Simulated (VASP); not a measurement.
Input of a VASP 6.6.1 run:

INCAR

```
SYSTEM = Au
ALGO = Normal ; EDIFF = 1E-6
ENCUT = 500 ; GGA = CA
GGA_COMPAT = .False. ; ISIF = 2
ISMEAR = -1 ; LASPH = .True.
LCHARG = .False. ; LREAL = .False.
LWAVE = .False. ; NBANDS = 12
NELM = 120 ; PREC = Accurate
SIGMA = 0.05
```

Contents of KPOINTS:

```
k-points
0
Gamma
  11 11 11
  0 0 0
```

POSCAR

```
Au
1.0
    0.0000000000      2.0236995293      2.0236995293
    2.0236995293      0.0000000000      2.0236995293
    2.0236995293      2.0236995293      0.0000000000
Au
1
Direct
    0.0000000000      0.0000000000      0.0000000000
```

Potentials or basis: VASP PAW LDA potentials, release 64 (Au).

Run with:

```sh
$ cat potpaw_LDA.64/Au/POTCAR > POTCAR
$ mpirun -np 1 vasp_std > vasp.out
```

**Question.** Estimate the band gap on the k mesh.

**Answer.** Zero (an odd number of electrons rules out a gap without spin polarisation).

**Question.** What does it give for the pressure?

**Answer.** 0.5 GPa.

Caveat: spin-orbit coupling is left out, which moves the levels of the heavy elements.

Cost: the LDA single point behind this took 7 s on one MPI rank of Intel Xeon (Emerald Rapids). The host was shared, so the time is rough.
